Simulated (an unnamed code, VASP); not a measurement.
## PN: VASP beside the unnamed code

File INCAR:

```
ALGO = Normal
EDIFF = 1E-7
EDIFFG = -0.04
ENCUT = 600
GGA = PE
GGA_COMPAT = False
IBRION = 2
ISIF = 3
ISMEAR = 0
LASPH = True
LCHARG = False
LREAL = False
LWAVE = False
NELM = 120
NELMIN = 4
NSW = 90
PREC = Accurate
SIGMA = 0.1
```

Contents of KPOINTS:

```
k-points
0
Gamma
  8 8 8
```

File POSCAR:

```
PN
1.0
   -1.3889631000      2.6946072600      2.2901393700
    1.3889631000     -2.6946072600      2.2901393700
    1.3889631000      2.6946072600     -2.2901393700
P N
2 2
Direct
    0.2589471500      0.6057077100      0.6532394400
    0.9524682700      0.6057077100      0.3467605600
    0.0116296500      0.2630089100      0.7486207400
    0.5143881600      0.2630089100      0.2513792600
```

Input for the unnamed code:

```yaml
crystal:
  lattice:
    - [-1.3889631, 2.69460726, 2.29013937]
    - [1.3889631, -2.69460726, 2.29013937]
    - [1.3889631, 2.69460726, -2.29013937]
  atoms:
    - { symbol: P, position: [0.25894715, 0.60570771, 0.65323944] }
    - { symbol: P, position: [0.95246827, 0.60570771, 0.34676056] }
    - { symbol: "N", position: [0.01162965, 0.26300891, 0.74862074] }
    - { symbol: "N", position: [0.51438816, 0.26300891, 0.25137926] }
basis:
  ecutwfc: 420
kpoints:
  mp_grid: { grid: [8, 8, 8] }
hamiltonian:
  xc: pbe
scf:
  occupations: { method: gaussian, width: 0.1 }
  lower_state_search: "off"
output:
  forces: true
  stress: true
  eigenvalues: true
relax:
  adjacent_minimum: "off"
  f_tol: 0.04
  max_steps: 70
  cell: { stress_tol: 0.4 }
```

Alike in both runs: task relaxation of cell and atoms; functional PBE; k mesh 8 × 8 × 8; occupations gaussian, width 0.1 eV; no spin polarisation.

|  | VASP | unnamed code |
| --- | --- | --- |
| version | VASP 6.6.1 | unnamed code |
| potentials or method | VASP PAW PBE potentials, release 64 (P, N), cutoff 600 eV | scalar-relativistic, plane waves, PAW |
| valence electrons in the cell | 20 | 20 |

The unnamed code gave:

| Property | Result |
| --- | --- |
| relaxed volume (Å³/atom) | 17.49 |
| relaxed length of the cell vector where the two differ most in proportion (Å) | 6.686 |

Problem. Estimate VASP's values.

Solution. Relaxed volume (Å³/atom): 12.45; relaxed length of the cell vector where the two differ most in proportion (Å): 4.714.

One of these differences is far larger than is usual between the two programs; its cause wasn't traced.

Noted on VASP's run: the volume moved by over 15 %.

Cost of the runs:

|  | VASP | unnamed code |
| --- | --- | --- |
| wall time | not given | 7.9 min |
| run on | 1 core | 1 thread |
| processor | Intel Xeon 6975P-C (Granite Rapids) | Arm Neoverse V1 |
| launch command | `mpirun -np 1 vasp_std > vasp.out` | `dft run input.yaml --threads 1 --pin off --max-ram 2560MiB --backend cpu --events-out ev --progress --plain --runs-dir out` |

Each run was timed once on a host shared with other jobs, which can slow it. The unnamed code's time covers its whole relaxation, of 47 steps. The unnamed code was a development build.
